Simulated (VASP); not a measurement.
Set up this calculation in VASP 6.6.1, as the native input.

| Quantity | Value |
| --- | --- |
| Task | relaxation of cell and atoms |
| Functional | PBE |
| Potentials or basis | VASP PAW PBE potentials, release 64 (Cr_pv) |
| Cutoff | 500 eV |
| k mesh | 20 × 20 × 20 |
| Occupations | gaussian, width 0.1 eV |
| Spin | no spin polarisation |
| Dipole correction | no |
| Further INCAR settings | ALGO = Normal; EDIFF = 1e-07; IBRION = 2; EDIFFG = -0.002; NSW = 100; ISIF = 3 |

The structure of Cr lies in POSCAR:

```
Cr
1.0
   -1.4244740882      1.4244740882      1.4244740882
    1.4244740882     -1.4244740882      1.4244740882
    1.4244740882      1.4244740882     -1.4244740882
Cr
1
Direct
    0.0000000000      0.0000000000      0.0000000000
```

One way to write it, as run:

INCAR

```
SYSTEM = Cr
ALGO = Normal
EDIFF = 1E-7
EDIFFG = -0.002
ENCUT = 500
GGA = PE
GGA_COMPAT = .False.
IBRION = 2
ISIF = 3
ISMEAR = 0
LASPH = .True.
LCHARG = .False.
LREAL = .False.
LWAVE = .False.
NELM = 120
NELMIN = 4
NSW = 100
PREC = Accurate
SIGMA = 0.1
```

KPOINTS

```
k-points
0
Gamma
  20 20 20
  0 0 0
```

Potentials or basis: VASP PAW PBE potentials, release 64 (Cr_pv).

The run is started by

```console
$ cat potpaw_PBE.64/Cr_pv/POTCAR > POTCAR
$ mpirun -np 1 vasp_std > vasp.out
```

It gave:

```json
{
  "Relaxed volume": "11.52 Å³/atom",
  "Relaxed cell": "a = 2.464 Å, b = 2.464 Å, c = 2.464 Å, α = 109.47°, β = 109.47°, γ = 109.47°",
  "Space group after relaxing (to 0.1 Å)": "Im-3m (No. 229)",
  "Energy gained by relaxing": "0.1 meV/atom",
  "Ionic steps": "3",
  "Pressure after relaxing": "0.0 GPa",
  "Band gap on the k mesh": "zero (bands 6 and 7 overlap by 3.37 eV)"
}
```

Caveat: the run has no spin polarisation.

Wall time 53 s on 1 thread of Intel(R) Xeon(R) Processor (Emerald Rapids) (shared host), peak memory 0.15 GiB.
